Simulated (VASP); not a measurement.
Crystal: PtS2.

```xyz
3
Lattice="3.5714 0.0000 0.0000 -1.7857 3.0929 0.0000 0.0000 0.0000 4.7787" Properties=species:S:1:pos:R:3 pbc="T T T"
Pt    0.0000    0.0000    0.0000
S     1.7857    1.0310    3.5822
S     0.0000    2.0620    1.1966
```

* Program: VASP 6.6.1
* Task: relaxation of cell and atoms
* Functional: r2SCAN
* Dispersion: rVV10
* Potentials or basis: VASP PAW PBE potentials, release 64 (Pt, S)
* Cutoff: 600 eV
* k mesh: 12 × 12 × 6
* Occupations: fermi-dirac, width 0.03 eV
* Spin: no spin polarisation

At the start: pressure 2.1 GPa; volume 17.60 Å³/atom.

Where does the relaxation end?

Over 11 steps the energy falls by 7.1 meV/atom and the volume is 18.68 Å³/atom (+6.1 %); space group P-3m1 (No. 164, to 0.1 Å) before and after.

The path:
| step | energy change (eV) | largest force (eV/Å) | pressure (GPa) | volume (Å³) |
| --- | --- | --- | --- | --- |
| 1 | 0.0000 | 0.1436 | 2.11 | 52.79 |
| 2 | 0.0056 | 0.3598 | -3.10 | 54.57 |
| 3 | -0.0054 | 0.0693 | -0.12 | 53.51 |
| 4 | -0.0086 | 0.0942 | -0.03 | 53.66 |
| 5 | -0.0129 | 0.1682 | 0.27 | 54.08 |
| 6 | -0.0161 | 0.1243 | 0.20 | 54.47 |
| 7 | -0.0207 | 0.0009 | 0.10 | 55.54 |
| 8 | -0.0209 | 0.0310 | 0.08 | 55.82 |
| 9 | -0.0210 | 0.0292 | -0.36 | 56.12 |
| 10 | -0.0211 | 0.0076 | -0.20 | 56.01 |
| 11 | -0.0212 | 0.0041 | 0.02 | 56.03 |

Final structure:
```
Pt S
1.0
     3.55491    0.00000    0.00000
    -1.77746    3.07864    0.00000
     0.00000    0.00000    5.11956
Pt S
1 2
Direct
  0.00000 0.00000 0.00000
  0.66667 0.33333 0.76058
  0.33333 0.66667 0.23942
```

Caveat: the PAW data sets were made with another functional, which shifts forces and pressure a little.

Run time: the VASP run behind this (3 atoms in its input) took 73 min of wall time on one MPI rank of Intel Xeon Platinum 8375C (Ice Lake). The command was `mpirun -np 1 vasp_std > vasp.out`. The host was shared with other jobs, which can slow a run.
